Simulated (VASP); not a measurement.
Write the native input for VASP 6.6.1 that does the following.

```
Task                   : single point
Functional             : PBEsol
Potentials or basis    : VASP PAW PBE potentials, release 64 (Ag, Cl)
Cutoff                 : 520 eV
k mesh                 : 8 × 8 × 6
Occupations            : gaussian, width 0.02 eV
Spin                   : no spin polarisation
Dipole correction      : no
Further INCAR settings : ALGO = Normal; EDIFF = 1e-06; NBANDS = 26
```

The structure of AgCl lies in POSCAR:

```
AgCl
1.0
    3.7008085760      0.0000000000     -0.0991536948
    0.0000000000      4.2232145850      0.0000000000
   -0.6582438779      0.0000000000      5.5169701968
Ag Cl
2 2
Direct
    0.2029146760      0.2500000000      0.2053608144
    0.7970853240      0.7500000000      0.7946391856
    0.6894408059      0.7500000000      0.2510266848
    0.3105591941      0.2500000000      0.7489733152
```

This cell differs from its parent crystal: strained.

One way to write it, as run:

INCAR

```
  PREC = Accurate
  ENCUT = 520
  EDIFF = 1E-6
  ISMEAR = 0
  SIGMA = 0.02
  LREAL = False
  LASPH = True
  NELM = 100
  ALGO = Normal
  ISIF = 2
  LWAVE = False
  LCHARG = False
  GGA = PS
  NBANDS = 26
```

KPOINTS

```
regular mesh
0
Gamma
  8 8 6
```

Potentials or basis: VASP PAW PBE potentials, release 64 (Ag, Cl).

Launch:

```bash
$ cat potpaw_PBE.64/Ag/POTCAR potpaw_PBE.64/Cl/POTCAR > POTCAR
$ mpirun -np 1 vasp_std > vasp.out
```

It gave:

```yaml
Pressure: -3.2 GPa
Largest_force: 0.320 eV/Å
Band_gap_on_the_k_mesh: 0.64 eV (least direct gap 1.94 eV)
```

Caveat: the cell differs from its parent crystal (strained); the cell stands under tension; semilocal functionals underestimate gaps, and a narrow one can read as zero; the PAW data sets were made with another functional, which shifts forces and pressure a little.

Wall time 91 s on 1 thread of Intel(R) Xeon(R) 6975P-C (Granite Rapids) (shared host), peak memory 0.35 GiB.
